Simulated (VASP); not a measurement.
Input of a VASP 6.6.1 run:

INCAR

```
SYSTEM = HCl
PREC = Accurate ; ENCUT = 520
EDIFF = 1E-6 ; ISMEAR = -1
SIGMA = 0.16 ; LREAL = Auto
LASPH = .TRUE. ; NELM = 100
ALGO = Normal ; ISIF = 2
LWAVE = .FALSE. ; LCHARG = .TRUE.
GGA = PS ; LELF = .TRUE.
LVHAR = .TRUE. ; NBANDS = 46
```

The input KPOINTS:

```
regular mesh
0
G
  3 3 3
  0 0 0
```

The input POSCAR:

```
HCl
1.0
    0.0000000000      5.6362490000      5.6362490000
    5.6362490000      0.0000000000      5.6362490000
    5.6362490000      5.6362490000      0.0000000000
H Cl
8 8
Direct
   -0.3080062644      0.3272211714     -0.3894966315
   -0.0272521672     -0.6975206383      1.2243958704
    0.1186959625      0.3624751142     -0.2551342214
    0.1735728851      0.7773787141      0.1200621193
    0.7086273158     -0.1172410942     -0.3535684814
    0.2639698849     -0.3762963631      0.7001642404
    0.3318785242      0.2416766896      0.0455533459
    0.8082857943      0.6032735601      0.1082812346
    0.2899978337      0.2609536946      0.1995121223
    0.1885562543      0.1797915600      0.8150189958
    0.3063828443      0.7624130871      0.1667332298
    0.3047771665      0.8143714020      0.6615570036
    0.8167488697      0.2462275886      0.2468130844
    0.7625727678      0.2735595961      0.7818054170
    0.7346286511      0.6801243167      0.2369217542
    0.7361633597      0.7668397901      0.8060502650
```

Potentials or basis: VASP PAW PBE potentials, release 64 (H, Cl).

Launch:

```console
$ cat potpaw_PBE.64/H/POTCAR potpaw_PBE.64/Cl/POTCAR > POTCAR
$ mpirun -np 1 vasp_std > vasp.out
```

What does it give for the largest force?

5.069 eV/Å.

Predict the pressure.

1.9 GPa.

Stress tensor (GPa, compression positive):
```
 3.99  0.42 -1.34
 0.42  2.63 -2.08
-1.34 -2.08 -0.95
```

Caveat: this functional lacks dispersion, which holds the molecules together, so the pressure and a relaxed volume are unreliable; the PAW data sets were made with another functional, which shifts forces and pressure a little.

Time and hardware: the PBEsol single point behind this (16 atoms in its input) needed 3.7 min (wall time) on one MPI rank of AMD EPYC 9R45 (Zen 5). The host was shared, so the time is rough.
